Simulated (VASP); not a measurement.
# Mg32Si13Ge3 (P1) in VASP: a series of runs, part 2 of 3

VASP 6.6.1.

### Step 3. Single point, r2SCAN

The input, POSCAR:

```
Mg32Si13Ge3
1.0
   12.6638750000      0.0000000000      0.0000000000
    0.0000000000     12.6638750000      0.0000000000
    0.0000000000      0.0000000000     12.6638750000
Mg Si Ge
64 26 6
Direct
    0.3758280000      0.1256270000      0.1249110000
    0.3755710000      0.1255180000      0.6246110000
    0.3754540000      0.6252220000      0.1250750000
    0.3755740000      0.6255690000      0.6246790000
    0.8753330000      0.1248510000      0.1250850000
    0.8755560000      0.1254880000      0.6248350000
    0.8756490000      0.6252720000      0.1246010000
    0.8756880000      0.6256990000      0.6246110000
    0.1254420000      0.3752330000      0.1252150000
    0.1250510000      0.3749490000      0.6248400000
    0.1248600000      0.8746320000      0.1246720000
    0.1251710000      0.8749210000      0.6245870000
    0.6249990000      0.3748720000      0.1246520000
    0.6250190000      0.3748480000      0.6247060000
    0.6256690000      0.8753050000      0.1249320000
    0.6252530000      0.8751040000      0.6246820000
    0.1251430000      0.1253710000      0.3751890000
    0.1250530000      0.1256070000      0.8753500000
    0.1255210000      0.6249220000      0.3748240000
    0.1250180000      0.6254980000      0.8752130000
    0.6255420000      0.1251140000      0.3749040000
    0.6249750000      0.1254410000      0.8753830000
    0.6251340000      0.6253960000      0.3749920000
    0.6251110000      0.6255840000      0.8750400000
    0.1251090000      0.1250220000      0.1245460000
    0.1246250000      0.1255680000      0.6246300000
    0.1254370000      0.6247800000      0.1248350000
    0.1250590000      0.6253720000      0.6244220000
    0.6253030000      0.1249970000      0.1251770000
    0.6249160000      0.1254060000      0.6245710000
    0.6250880000      0.6254010000      0.1244280000
    0.6249280000      0.6255400000      0.6243650000
    0.3752520000      0.3753440000      0.3750230000
    0.3755380000      0.3749260000      0.8753380000
    0.3756830000      0.8749610000      0.3752530000
    0.3756160000      0.8749160000      0.8752040000
    0.8758480000      0.3747080000      0.3750470000
    0.8754520000      0.3749380000      0.8752470000
    0.8752550000      0.8750670000      0.3747740000
    0.8755040000      0.8748260000      0.8750850000
    0.3752860000      0.3754620000      0.1249640000
    0.3753430000      0.3749360000      0.6245340000
    0.3755160000      0.8749160000      0.1245730000
    0.3756250000      0.8748650000      0.6245170000
    0.8755570000      0.3745640000      0.1244880000
    0.8755220000      0.3748940000      0.6244220000
    0.8751860000      0.8750790000      0.1247830000
    0.8754480000      0.8749880000      0.6244630000
    0.3755990000      0.1254520000      0.3749870000
    0.3754510000      0.1252580000      0.8750970000
    0.3753490000      0.6250130000      0.3746570000
    0.3753190000      0.6253010000      0.8749680000
    0.8752760000      0.1249760000      0.3747170000
    0.8754060000      0.1252840000      0.8751780000
    0.8755480000      0.6252280000      0.3749760000
    0.8755870000      0.6254770000      0.8749330000
    0.1253730000      0.3751280000      0.3747730000
    0.1250460000      0.3748910000      0.8753210000
    0.1248810000      0.8745980000      0.3749340000
    0.1249320000      0.8747970000      0.8749530000
    0.6251290000      0.3748750000      0.3751720000
    0.6247980000      0.3748360000      0.8751560000
    0.6253360000      0.8752150000      0.3748050000
    0.6250730000      0.8749990000      0.8751360000
    0.0001730000      0.0000310000      0.9998420000
    0.0001780000      0.0000980000      0.4998500000
    0.0002630000      0.5000810000      0.9999460000
    0.0003770000      0.5000660000      0.4997200000
    0.5004010000      0.0001500000      0.0000620000
    0.5004170000      0.0002160000      0.4997240000
    0.5003140000      0.5002210000      0.9999290000
    0.5002600000      0.5001380000      0.4999110000
    0.2503950000      0.2502230000      0.0001200000
    0.2501800000      0.2501140000      0.4998860000
    0.2503170000      0.7499870000      0.9999830000
    0.2503850000      0.7500320000      0.4997760000
    0.7502750000      0.2499300000      0.0000720000
    0.7504230000      0.2500230000      0.4999020000
    0.7504500000      0.7501210000      0.9998300000
    0.7502900000      0.7501740000      0.4996800000
    0.2503680000      0.5001340000      0.2499060000
    0.7504030000      0.0000740000      0.2499920000
    0.0004630000      0.2500390000      0.2498070000
    0.0001180000      0.2502490000      0.7500350000
    0.0002420000      0.7499770000      0.2497900000
    0.0003320000      0.7501420000      0.7496560000
    0.5003240000      0.2503810000      0.2500390000
    0.5002080000      0.2501090000      0.7498290000
    0.5004890000      0.7502300000      0.2497710000
    0.5003150000      0.7503360000      0.7499160000
    0.2503150000      0.9999700000      0.2498390000
    0.2501430000      0.0001730000      0.7498220000
    0.2501620000      0.5001540000      0.7499340000
    0.7502240000      0.0002000000      0.7498690000
    0.7503600000      0.5000060000      0.2497640000
    0.7502540000      0.5001650000      0.7498320000
```

The input, INCAR.step1:

```
SYSTEM = Mg32Si13Ge3
PREC = Accurate
ENCUT = 520
ISMEAR = -1
SIGMA = 0.05
LREAL = Auto
LASPH = .TRUE.
NELM = 100
NBANDS = 212
ISYM = 0
GGA = PE
ALGO = Normal
EDIFF = 1E-4
LWAVE = .TRUE.
LCHARG = .FALSE.
LUSENCCL = .FALSE.
```

The input, INCAR.step2:

```
SYSTEM = Mg32Si13Ge3
PREC = Accurate
ENCUT = 520
EDIFF = 1E-6
ISMEAR = -1
SIGMA = 0.05
LREAL = Auto
LASPH = .TRUE.
NELM = 100
ALGO = Normal
ISIF = 2
LWAVE = .FALSE.
LCHARG = .FALSE.
METAGGA = R2SCAN
LMIXTAU = .TRUE.
NBANDS = 212
ISYM = 0
ISTART = 1
LUSENCCL = .FALSE.
```

The input, KPOINTS:

```
Automatic mesh
0
Gamma
  1 1 1
  0.25 0.25 0.25
```

Potentials or basis: VASP PAW PBE potentials, release 64 (Mg, Si, Ge_d).

Started as:

```console
> cat potpaw_PBE.64/Mg/POTCAR potpaw_PBE.64/Si/POTCAR potpaw_PBE.64/Ge_d/POTCAR > POTCAR
> cp INCAR.step1 INCAR
> mpirun -np 1 vasp_std > vasp.out
> cp INCAR.step2 INCAR
> mpirun -np 1 vasp_std > vasp.out
```

It took 9.8 min on 1 × NVIDIA H100 80GB with 1 thread of AMD EPYC 7R13 (Zen 3), shared host; peak memory 3 GiB.

Results (log left out):

* Free energy: -599.1743 eV
* Pressure: 0.0 GPa
* Largest force: 0.026 eV/Å
* Band gap on the k mesh: 0.86 eV

Forces in eV/Å, atoms in the order of the input:
```
Mg  -0.017 -0.012 -0.004
Mg  -0.014 -0.012  0.002
Mg  -0.012 -0.007 -0.006
Mg  -0.010 -0.017  0.002
Mg  -0.007  0.000 -0.004
Mg  -0.013 -0.013 -0.005
Mg  -0.009 -0.007  0.004
Mg  -0.014 -0.022 -0.003
Mg   0.001 -0.005 -0.010
Mg   0.002  0.005 -0.004
Mg   0.012  0.007 -0.001
Mg  -0.002  0.005 -0.004
Mg   0.008  0.004  0.004
Mg   0.004  0.006  0.000
Mg  -0.007 -0.002  0.001
Mg  -0.002 -0.001 -0.002
Mg   0.001 -0.013 -0.011
Mg   0.000 -0.012 -0.015
Mg  -0.003 -0.001 -0.008
Mg   0.004 -0.015 -0.012
Mg  -0.002 -0.003 -0.006
Mg   0.007 -0.010 -0.016
Mg   0.001 -0.008 -0.009
Mg  -0.002 -0.012 -0.008
Mg   0.008  0.008  0.013
Mg   0.019 -0.011  0.010
Mg   0.004  0.006  0.009
Mg   0.010 -0.008  0.012
Mg   0.011  0.002  0.002
Mg   0.016 -0.005  0.011
Mg   0.011 -0.004  0.015
Mg   0.012 -0.007  0.017
Mg  -0.007 -0.003 -0.009
Mg  -0.011  0.004 -0.017
Mg  -0.011 -0.001 -0.018
Mg  -0.012  0.003 -0.008
Mg  -0.018  0.007 -0.010
Mg  -0.009  0.002 -0.011
Mg  -0.004  0.006 -0.004
Mg  -0.007  0.010 -0.013
Mg  -0.004 -0.003  0.007
Mg  -0.001  0.010  0.016
Mg   0.000  0.005  0.011
Mg  -0.004  0.012  0.011
Mg  -0.003  0.013  0.015
Mg  -0.003  0.011  0.016
Mg   0.001  0.006  0.010
Mg  -0.002  0.009  0.010
Mg  -0.006 -0.004  0.002
Mg  -0.001  0.003  0.001
Mg  -0.001  0.004  0.005
Mg   0.005 -0.002  0.005
Mg   0.001 -0.001  0.007
Mg  -0.004 -0.003 -0.003
Mg  -0.003 -0.003 -0.002
Mg  -0.002 -0.011  0.001
Mg   0.009  0.003  0.004
Mg   0.007  0.010 -0.004
Mg   0.013  0.015  0.004
Mg   0.011  0.009  0.005
Mg   0.010  0.008 -0.002
Mg   0.017  0.007 -0.004
Mg   0.008  0.004 -0.002
Mg   0.009  0.007  0.000
Si   0.002  0.000  0.005
Si   0.002 -0.001 -0.006
Si   0.007  0.000  0.000
Si   0.004  0.005  0.004
Si  -0.001  0.002 -0.001
Si  -0.001 -0.001  0.005
Si  -0.006  0.002 -0.004
Si  -0.003  0.003 -0.006
Si  -0.001 -0.001 -0.002
Si   0.003  0.007 -0.003
Si  -0.004  0.005 -0.004
Si   0.000  0.002 -0.005
Si  -0.006  0.004 -0.005
Si  -0.003  0.002 -0.008
Si  -0.006  0.006  0.003
Si   0.001  0.002  0.005
Si   0.003  0.002  0.001
Si  -0.002  0.001 -0.007
Si  -0.002 -0.005  0.001
Si   0.007 -0.003  0.000
Si   0.003 -0.001  0.004
Si   0.001  0.003  0.008
Si   0.003 -0.009 -0.002
Si  -0.002  0.004  0.008
Si  -0.005 -0.002  0.005
Si   0.001 -0.006 -0.004
Ge  -0.001  0.006  0.005
Ge   0.007  0.002  0.004
Ge   0.006  0.000 -0.003
Ge   0.002 -0.001  0.004
Ge  -0.002  0.001  0.004
Ge  -0.001  0.003 -0.002
```

Levels at points of the mesh, in eV from the valence-band top:
```tsv
k point	band 156	band 157	band 158	band 159	band 160	band 161
(0.25, 0.25, 0.25)	-0.28	0.00	0.00	0.86	0.95	0.95
```

Caveat: the PAW data sets were made with another functional, which shifts forces and pressure a little; a shifted mesh leaves out Γ, where band edges can lie.

(Part 2 of 3 ends here.)
